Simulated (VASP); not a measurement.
# MoS2 in VASP: single point with PBE

Aim: the single point of MoS2 with PBE.

All numbers are computed with VASP 6.6.1; they aren't measurements. Logs are shortened: lines on timing, memory, paths and dates and some standing lists are left out, and cuts for length are marked.

## Step 1: The cell of the first run

The typed cell holds 3 atoms: a = 3.151 Å, b = 3.151 Å, c = 6.450 Å, α = 75.86°, β = 104.14°, γ = 120.00°.

## Step 2: Single point, PBE

INCAR reads:

```
SYSTEM = MoS2
PREC = Accurate ; ENCUT = 520
EDIFF = 1E-6 ; ISMEAR = 1
SIGMA = 0.1334 ; LREAL = .False.
LASPH = .True. ; NELM = 80
ALGO = Normal ; ISIF = 2
LWAVE = .False. ; LCHARG = .False.
GGA = PE ; NBANDS = 20
```

KPOINTS reads:

```
regular mesh
0
Gamma
  9 9 9
  0 0 0
```

POSCAR reads:

```
MoS2
1.0
    3.1512530000      0.0000000000      0.0000000000
   -1.5756270000      2.7290700000      0.0000000000
   -1.5756270000      0.9096900000      6.1876370000
S Mo
2 1
Direct
    0.7497000000      0.2503000000      0.2490000000
    0.5833000000      0.4167000000      0.7500000000
    0.3333000000      0.6667000000      0.0000000000
```

Potentials or basis: VASP PAW PBE potentials, release 64 (S, Mo_sv).

The run is started by

```sh
> cat potpaw_PBE.64/S/POTCAR potpaw_PBE.64/Mo_sv/POTCAR > POTCAR
> mpirun -np 1 vasp_std > vasp.out
```

OUTCAR:

```text
SYSTEM = MoS2
   PREC = Accurate
   ENCUT = 520
   EDIFF = 1E-6
   ISMEAR = 1
   LREAL = .False.
   LASPH = .True.
   NELM = 80
   ISIF = 2
   GGA = PE

 ion  position               nearest neighbor table
   1  0.750  0.250  0.249-   3 2.38   3 2.38   3 2.38
   2  0.583  0.417  0.750-   3 2.39   3 2.39   3 2.39
   3  0.333  0.667  0.000-   1 2.38   1 2.38   1 2.38   2 2.39   2 2.39   2 2.39

  LATTYP: Found a trigonal (rhomboedric) cell.
 ALAT       =     6.4495726977
 COS(alpha) =     0.8806353161

  Lattice vectors:

 A1 = (  -1.5756270000,   0.9096900000,   6.1876370000)
 A2 = (  -0.0000000000,  -1.8193800000,   6.1876370000)
 A3 = (   1.5756260000,   0.9096900000,   6.1876370000)

Analysis of symmetry for initial positions (statically):
=====================================================================
 Subroutine PRICEL returns:
 Original cell was already a primitive cell.

 Routine SETGRP: Setting up the symmetry group for a
 trigonal (rhombohedral) supercell.

 Subroutine GETGRP returns: Found  2 space group operations
 (whereof  2 operations were pure point group operations)
 out of a pool of 12 trial point group operations.

The static configuration has the point symmetry C_1h.

Analysis of symmetry for dynamics (positions and initial velocities):
=====================================================================
 Subroutine PRICEL returns:
 Original cell was already a primitive cell.

 Routine SETGRP: Setting up the symmetry group for a
 trigonal (rhombohedral) supercell.

 Subroutine GETGRP returns: Found  2 space group operations
 (whereof  2 operations were pure point group operations)
 out of a pool of 12 trial point group operations.

The dynamic configuration has the point symmetry C_1h.

 Subroutine INISYM returns: Found  2 space group operations
 (whereof  2 operations are pure point group operations),
 and found     1 'primitive' translations

----------------------------------------------------------------------------------------

                                     Primitive cell

  volume of cell :      53.2136

  direct lattice vectors                    reciprocal lattice vectors
     3.151253000  0.000000000  0.000000000     0.317334089  0.183212654  0.053870878
    -1.575627000  2.729070000  0.000000000     0.000000000  0.366425192 -0.053870861
    -1.575627000  0.909690000  6.187637000     0.000000000  0.000000000  0.161612583

  length of vectors
     3.151253000  3.151257449  6.449572698     0.370364513  0.370363998  0.161612583

  position of ions in fractional coordinates (direct lattice)
     0.749700000  0.250300000  0.249000000
     0.583300000  0.416700000  0.750000000
     0.333300000  0.666700000  0.000000000

  ion indices of the primitive-cell ions
   primitive index   ion index
                 1           1
                 2           2
                 3           3

----------------------------------------------------------------------------------------

 KPOINTS: regular mesh

Automatic generation of k-mesh.
 Grid dimensions read from file:
 generate k-points for:    9    9    9

 Generating k-lattice:

  Cartesian coordinates                     Fractional coordinates (reciprocal lattice)
     0.035259343  0.020356962  0.005985653     0.111111111 -0.000000000  0.000000000
     0.000000000  0.040713910 -0.005985651     0.000000000  0.111111111  0.000000000
     0.000000000  0.000000000  0.017956954     0.000000000  0.000000000  0.111111111

  Length of vectors
     0.041151613  0.041151555  0.017956954

  Shift w.r.t. Gamma in fractional coordinates (k-lattice)
     0.000000000  0.000000000  0.000000000

 Subroutine IBZKPT returns following result:
 ===========================================

 Found    205 irreducible k-points:

 Following reciprocal coordinates:
            Coordinates               Weight
  0.000000  0.000000  0.000000      1.000000
  0.111111  0.000000  0.000000      4.000000
 -0.111111  0.111111  0.111111      2.000000
  0.222222  0.000000  0.000000      4.000000
 -0.222222  0.222222  0.222222      2.000000
  0.333333  0.000000  0.000000      4.000000
[... 16 lines left out ...]
  0.333333  0.111111  0.111111      4.000000
 -0.333333  0.111111 -0.000000      4.000000
 [... further k-points ...]
   k-points           NKPTS =    205   k-points in BZ     NKDIM =    205   number of bands    NBANDS=     20
   number of dos      NEDOS =    301   number of ions     NIONS =      3
   total plane-waves  NPLWV =  27648
   dimension x,y,z NGX =    24 NGY =   24 NGZ =   48
   dimension x,y,z NGXF=    48 NGYF=   48 NGZF=   96
   ions per type =               2   1
   NGX,Y,Z   is equivalent  to a cutoff of  12.66, 12.66, 12.37 a.u.
   NGXF,Y,Z  is equivalent  to a cutoff of  25.32, 25.32, 24.75 a.u.
 SYSTEM =  MoS2
   PREC   = accura    normal or accurate (medium, high low for compatibility)
   ISTART =      0    job   : 0-new  1-cont  2-samecut
   ICHARG =      2    charge: 1-file 2-atom 10-const
   ISPIN  =      1    spin polarized calculation?
   LNONCOLLINEAR =      F non collinear calculations
   LSORBIT =      F    spin-orbit coupling
   LASPH  =      T    aspherical Exc in radial PAW
   ENCUT  =  520.0 eV  38.22 Ry    6.18 a.u.   5.86  5.86 11.99*2*pi/ulx,y,z
   NELM   =     80;   NELMIN=  2; NELMDL= -5     # of ELM steps
   EDIFF  = 0.1E-05   stopping-criterion for ELM
   LREAL  =      F    real-space projection
   EDIFFG = 0.1E-04   stopping-criterion for IOM
   NSW    =      0    number of steps for IOM
   IBRION =     -1    ionic relax: 0-MD 1-quasi-New 2-CG
   NFREE  =      0    steps in history (QN), initial steepest desc. (CG)
   ISIF   =      2    stress and relaxation
   ISYM   =      2    0-nonsym 1-usesym 2-fastsym
   POTIM  = 0.5000    time-step for ionic-motion
   TEBEG  =    0.0;   TEEND  =   0.0 temperature during run
   PSTRESS=    0.0 pullay stress
   NELECT =      26.0000    total number of electrons
   NUPDOWN=      -1.0000    fix difference up-down
   EMIN   =  10.00;   EMAX   =-10.00  energy-range for DOS
   EFERMI =   0.00;   METHOD = LEGACY
   ISMEAR =     1;   SIGMA  =   0.13  broadening in eV -4-tet -1-fermi 0-gaus
   EFERMI_NEDOS =   21; number of points for ismear=-14 and -15
   IALGO  =     38    algorithm
   IMIX   =      4    mixing-type and parameters
     AMIX     =   0.40;   BMIX     =  1.00
     AMIX_MAG =   1.60;   BMIX_MAG =  1.00
  volume/ion in A,a.u.               =      17.74       119.70
  Fermi-wavevector in a.u.,A,eV,Ry     =   1.289412  2.436635 22.620817  1.662583
  Thomas-Fermi vector in A             =   2.421306
   LORBIT       =      0    0 simple, 1 ext, 2 COOP (PROOUT), +10 PAW based schemes
   GGA     = PE    functional components
   LHFCALC =     F    Hartree Fock is set to
   AEXX    =    0.0000 exact exchange contribution
   IVDW    =     0    specifies the selected vdW correction
   LEPSILON=     F    determine dielectric tensor
   LRPA    =     F    only Hartree local field effects (RPA)
 non-spin polarized calculation
 Methfessel and Paxton  Order N= 1 SIGMA  =   0.13
  energy-cutoff  :      520.00
  volume of cell :       53.21
 maximum number of plane-waves:      1450
   NGX = 11   NGY = 11   NGZ = 23

 number of electron      25.9999998 magnetization

 Free energy of the ion-electron system (eV)
  ---------------------------------------------------
  ext. energy  EPLUGINS =         0.00000000
  ---------------------------------------------------
  free energy    TOTEN  =       -21.78848832 eV

  energy without entropy =      -21.78852904  energy(sigma->0) =      -21.78850190

 E-fermi :   7.6874     XC(G=0): -10.8134

 val. band max:        7.5869270049   @ k =   0.0000   0.0000   0.4444
 cond. band min:       8.6249547360   @ k =   0.3333   0.3333   0.4444
 fundamental gap:      1.0380277311
 Fermi energy:         7.6874266406

 k-point     1 :       0.0000    0.0000    0.0000
  band No.  band energies     occupation
      1     -53.9123      2.00000
      2     -28.0842      2.00000
      3     -27.8453      2.00000
      4     -27.8452      2.00000
      5      -7.4843      2.00000
      6      -5.7883      2.00000
[... 12 lines left out ...]
     19      15.8412      0.00000
     20      16.0587      0.00000

 k-point     2 :       0.1111    0.0000    0.0000
  band No.  band energies     occupation
      1     -53.9073      2.00000
      2     -28.0743      2.00000
      3     -27.8954      2.00000
      4     -27.8566      2.00000
      5      -7.2912      2.00000
      6      -5.7285      2.00000
[... 12 lines left out ...]
     19      16.1356      0.00000
     20      16.5960      0.00000

 k-point     3 :      -0.1111    0.1111    0.1111
  band No.  band energies     occupation
      1     -53.9073      2.00000
      2     -28.0743      2.00000
      3     -27.8954      2.00000
      4     -27.8566      2.00000
      5      -7.2912      2.00000
      6      -5.7285      2.00000
[... 12 lines left out ...]
     19      16.1352      0.00000
     20      16.5957      0.00000

 k-point     4 :       0.2222    0.0000    0.0000
  band No.  band energies     occupation
      1     -53.8945      2.00000
      2     -28.0490      2.00000
      3     -28.0207      2.00000
      4     -27.8852      2.00000
      5      -6.7639      2.00000
      6      -5.5654      2.00000
[... 12 lines left out ...]
     19      16.1943      0.00000
     20      16.7772      0.00000

 k-point     5 :      -0.2222    0.2222    0.2222
  band No.  band energies     occupation
      1     -53.8945      2.00000
      2     -28.0490      2.00000
      3     -28.0206      2.00000
      4     -27.8852      2.00000
      5      -6.7640      2.00000
      6      -5.5653      2.00000
[... 12 lines left out ...]
     19      16.1942      0.00000
     20      16.7770      0.00000

 k-point     6 :       0.3333    0.0000    0.0000
  band No.  band energies     occupation
      1     -53.8799      2.00000
      2     -28.1602      2.00000
      3     -28.0202      2.00000
      4     -27.9175      2.00000
      5      -6.0689      2.00000
      6      -5.3559      2.00000
[... 12 lines left out ...]
     19      15.0811      0.00000
     20      15.4775      0.00000

 k-point     7 :      -0.3333    0.3333    0.3333
  band No.  band energies     occupation
      1     -53.8799      2.00000
      2     -28.1602      2.00000
      3     -28.0202      2.00000
      4     -27.9175      2.00000
      5      -6.0690      2.00000
      6      -5.3557      2.00000
[... 12 lines left out ...]
     19      15.0807      0.00000
     20      15.4777      0.00000
[... 277 lines left out ...]
 k-point    20 :       0.4444    0.1111    0.1111
  band No.  band energies     occupation
      1     -53.8678      2.00000
      2     -28.2465      2.00000
      3     -27.9963      2.00000
      4     -27.9722      2.00000
      5      -5.3720      2.00000
      6      -5.1529      2.00000
[... 12 lines left out ...]
     19      15.3601      0.00000
     20      15.6404      0.00000

 k-point    21 :      -0.4444    0.1111   -0.0000
  band No.  band energies     occupation
      1     -53.8726      2.00000
      2     -28.2056      2.00000
      3     -28.0058      2.00000
      4     -27.9580      2.00000
      5      -5.6577      2.00000
      6      -5.2456      2.00000
[... 12 lines left out ...]
     19      15.2798      0.00000
     20      15.8284      0.00000

 k-point    22 :       0.3333   -0.4444   -0.4444
  band No.  band energies     occupation
      1     -53.8726      2.00000
      2     -28.2055      2.00000
      3     -28.0058      2.00000
      4     -27.9580      2.00000
      5      -5.6579      2.00000
      6      -5.2454      2.00000
[... 12 lines left out ...]
     19      15.2799      0.00000
     20      15.8283      0.00000

 k-point    23 :       0.3333    0.1111    0.1111
  band No.  band energies     occupation
      1     -53.8726      2.00000
      2     -28.2056      2.00000
      3     -28.0058      2.00000
      4     -27.9580      2.00000
      5      -5.6577      2.00000
      6      -5.2457      2.00000
[... 12 lines left out ...]
     19      15.2798      0.00000
     20      15.8285      0.00000

 k-point    24 :      -0.3333    0.1111   -0.0000
  band No.  band energies     occupation
      1     -53.8847      2.00000
      2     -28.1006      2.00000
      3     -28.0297      2.00000
      4     -27.9218      2.00000
      5      -6.2956      2.00000
      6      -5.4476      2.00000
[... 12 lines left out ...]
     19      15.9994      0.00000
     20      16.3147      0.00000

 [... further k-points ...]

------------------------ aborting loop because EDIFF is reached ----------------------------------------

  FORCE on cell =-STRESS in cart. coord.  units (eV):
  Direction    XX          YY          ZZ          XY          YZ          ZX
  --------------------------------------------------------------------------------------
  -------------------------------------------------------------------------------------
  Total        1.7160152      1.7174915      2.2100803      0.0012729      0.0027263     -0.0047221
  in kB       51.6664886     51.7109359     66.5420011      0.0383240      0.0820833     -0.1421740
  external PRESSURE =      56.6398085 kB  Pullay stress =       0.0000000 kB

 VOLUME and BASIS-vectors are now :
 -----------------------------------------------------------------------------
  energy-cutoff  :      520.00
  volume of cell :       53.21
      direct lattice vectors                 reciprocal lattice vectors
     3.151253000  0.000000000  0.000000000     0.317334089  0.183212654  0.053870878
    -1.575627000  2.729070000  0.000000000     0.000000000  0.366425192 -0.053870861
    -1.575627000  0.909690000  6.187637000     0.000000000  0.000000000  0.161612583

 POSITION                                       TOTAL-FORCE (eV/Angst)
 -----------------------------------------------------------------------------------
      1.57578      0.90960      1.54072        -0.003290      0.001900      0.521974
     -0.00016      1.81947      4.64073        -0.000112      0.000065     -0.412775
     -0.00016      1.81947      0.00000         0.003403     -0.001964     -0.109198
 -----------------------------------------------------------------------------------
    total drift:                                0.000034      0.000033     -0.000018

  FREE ENERGIE OF THE ION-ELECTRON SYSTEM (eV)
  ---------------------------------------------------
  free  energy   TOTEN  =       -21.7884883217 eV

  energy  without entropy=      -21.7885290434  energy(sigma->0) =      -21.78850190
```

Run time: 6.6 min. Hardware: 1 thread of AMD EPYC, shared host; peak memory 0.29 GiB.

Results:

```
Free energy            : -21.7885 eV
Pressure               : 5.7 GPa
Largest force          : 0.522 eV/Å
Band gap on the k mesh : 1.04 eV (least direct gap 1.75 eV)
```

Forces in eV/Å, atoms in the order of the input:
```
S   -0.003  0.002  0.522
S    0.000  0.000 -0.413
Mo   0.003 -0.002 -0.109
```

Levels at points of the mesh, in eV from the valence-band top:
| k point | band 9 | band 10 | band 11 | band 12 | band 13 | band 14 | band 15 | band 16 | band 17 | band 18 |
| --- | --- | --- | --- | --- | --- | --- | --- | --- | --- | --- |
| (0.00, 0.00, 0.00) | -3.39 | -2.26 | -2.25 | -1.28 | -1.15 | 2.11 | 2.12 | 2.51 | 2.51 | 5.62 |

Caveat: the cell stands under pressure. A k mesh can miss the band edges.
